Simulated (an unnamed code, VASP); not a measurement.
**Two plane-wave programs on Be4ZnSe**

```
Be Zn Se
1.0
     3.18833    0.00000    0.00000
    -1.59416    2.76117    0.00000
     0.00000    0.00000    6.73620
Be Zn Se
4 1 1
Direct
  0.33333 0.66667 0.74380
  0.33333 0.66667 0.25620
  0.66667 0.33333 0.74380
  0.66667 0.33333 0.25620
  0.00000 0.00000 0.50000
  0.00000 0.00000 0.00000
```

Change from the starting cell: species swapped into the TiB4Mo type (P6/mmm, No. 191).

Alike in both runs: task relaxation of cell and atoms; functional PBE; k mesh 6 × 6 × 3; occupations gaussian, width 0.2 eV; no spin polarisation.

```csv
,VASP,unnamed code
version,VASP 6.6.1,unnamed code
potentials or method,"VASP PAW PBE potentials, release 64 (Be, Zn, Se), cutoff 600 eV","scalar-relativistic, plane waves, PAW"
valence electrons in the cell,26,36
```

VASP gave:

| Quantity | Value |
| --- | --- |
| gap on the k mesh at the Fermi level, each at its own relaxed structure (eV) | none |
| relaxed volume (Å³/atom) | 12.26 |
| relaxed length of the cell vector where the two differ most in proportion (Å) | 6.049 |

Estimate the unnamed code's values.

gap on the k mesh at the Fermi level, each at its own relaxed structure (eV): none; relaxed volume (Å³/atom): 12.17; relaxed length of the cell vector where the two differ most in proportion (Å): 6.035.

A gap of «none» marks a metal or a gap that the smearing closes. VASP's potentials hold 26 valence electrons a cell and the unnamed code's 36, so a difference there can come from the potentials and not from the codes.

The k mesh is coarse, so the values compare programs but aren't converged. Noted on VASP's run: the volume moved by over 15 %.

Run times:

|  | VASP | unnamed code |
| --- | --- | --- |
| wall time | not given | 42 s |
| run on | 1 core | 1 thread |
| processor | Intel Xeon 6975P-C (Granite Rapids) | Intel Xeon at 2.5 GHz (Skylake/Cascade Lake) |
| launch command | `mpirun -np 1 vasp_std > vasp.out` | `dft run input.yaml --threads 1 --pin off --max-ram 2560MiB --backend cpu --events-out ev --progress --plain --runs-dir out` |

Each time is that of a single run on a host shared with other jobs, which can slow it. The unnamed code's time covers its whole relaxation, of 11 steps. The unnamed code was a development build. These times show the scale of the cost.
